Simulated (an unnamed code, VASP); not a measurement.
**Two plane-wave programs on SiGe**

```
Si Ge
1.0
     3.67416    0.00000    0.00000
    -1.83708    3.18192    0.00000
     0.00000    0.00000    7.28777
Si Ge
2 2
Cartesian
  1.8371 1.0606 6.3729
  0.0000 2.1213 2.7290
  1.8371 1.0606 3.6478
  0.0000 2.1213 0.0039
```

Alike in both runs: task single point; functional r2SCAN; k mesh 12 × 12 × 6; occupations gaussian, width 0.05 eV; no spin polarisation.

|  | VASP | unnamed code |
| --- | --- | --- |
| version | VASP 6.6.1 | unnamed code |
| potentials or method | VASP PAW PBE potentials, release 64 (Si, Ge_d) | scalar-relativistic, plane waves, PAW |
| plane-wave cutoff (eV) | 520 | 500 |
| valence electrons in the cell | 36 | 36 |

The unnamed code gave:

```
gap on the k mesh at the Fermi level (eV)                     : none
pressure (GPa)                                                : 3.9
traceless stress, the component that is largest in VASP (GPa) : -18.86
rms of the force components (eV/Å)                            : 0.508
```

Question: What did VASP give for the same quantities?

Answer: gap on the k mesh at the Fermi level (eV): none; pressure (GPa): 3.9; traceless stress, the component that is largest in VASP (GPa): -18.90; rms of the force components (eV/Å): 0.510.

VASP's potentials were made for PBE, not for r2SCAN. Atom by atom the forces differ by 0.001 eV/Å (rms over components). A gap of «none» marks a metal or a gap that the smearing closes.

Cost of the runs:

- unnamed code: 46 s of wall time on 1 thread of an Intel Xeon at 2.5 GHz (Skylake/Cascade Lake), started by `dft run input.yaml --threads 1 --pin off --max-ram 2560MiB --backend cpu --events-out ev --progress --plain --runs-dir out`.

Each time is that of a single run on a host shared with other jobs, which can slow it. A run may also have computed things that aren't shown. The unnamed code was a development build.
